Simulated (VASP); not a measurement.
Here is a VASP 6.6.1 calculation.

INCAR

```
  PREC = Accurate
  ENCUT = 520
  EDIFF = 1E-6
  ISMEAR = -1
  SIGMA = 0.05
  LREAL = F
  LASPH = T
  NELM = 200
  ALGO = Normal
  ISIF = 2
  LWAVE = F
  LCHARG = F
  ISPIN = 2
  MAGMOM = 0 0 0 0 0 0 1
  LORBIT = 11
  GGA = PE
  NBANDS = 26
  GGA_COMPAT = F
  NELMDL = -8
```

The input KPOINTS:

```
regular mesh
0
Gamma
  4 4 1
```

The input POSCAR:

```
Mg3HO3
1.0
    2.9780000000      0.0000000000      0.0000000000
    0.0000000000      2.9780000000      0.0000000000
    0.0000000000      0.0000000000     18.0000000000
Mg O H
3 3 1
Direct
    0.0000000000      0.0000000000      0.2330000000
    0.5000000000      0.5000000000      0.3500000000
    0.0000000000      0.0000000000      0.4670000000
    0.5000000000      0.5000000000      0.2330000000
    0.0000000000      0.0000000000      0.3500000000
    0.5000000000      0.5000000000      0.4670000000
    0.0000000000      0.0000000000      0.6336666667
```

Potentials or basis: VASP PAW PBE potentials, release 64 (Mg, O, H).

Launch:

```bash
$ cat potpaw_PBE.64/Mg/POTCAR potpaw_PBE.64/O/POTCAR potpaw_PBE.64/H/POTCAR > POTCAR
$ mpirun -np 1 vasp_std > vasp.out
```

Task: What does it give for the site moments?

Result: Mg +0.00, -0.00 (each value once); O +0.00, +0.03 (each value once); H +0.38 μB.

Task: Estimate the band gap on the k mesh.

Result: 1.31 eV.

Forces on the atoms (eV/Å):
```
Mg   0.000  0.000  0.334
Mg   0.000  0.000  0.000
Mg   0.000  0.000 -0.221
O    0.000  0.000 -0.572
O    0.000  0.000 -0.006
O    0.000  0.000  0.515
H    0.000  0.000 -0.049
```

Caveat: the k points lie up to 0.53 Å⁻¹ apart; there is no dipole correction, which matters where the two faces differ.

Cost: the PBE single point behind this (7 atoms in its input) needed 5.2 min on one MPI rank of Intel Xeon (Emerald Rapids). The host was shared with other jobs, which can slow a run.
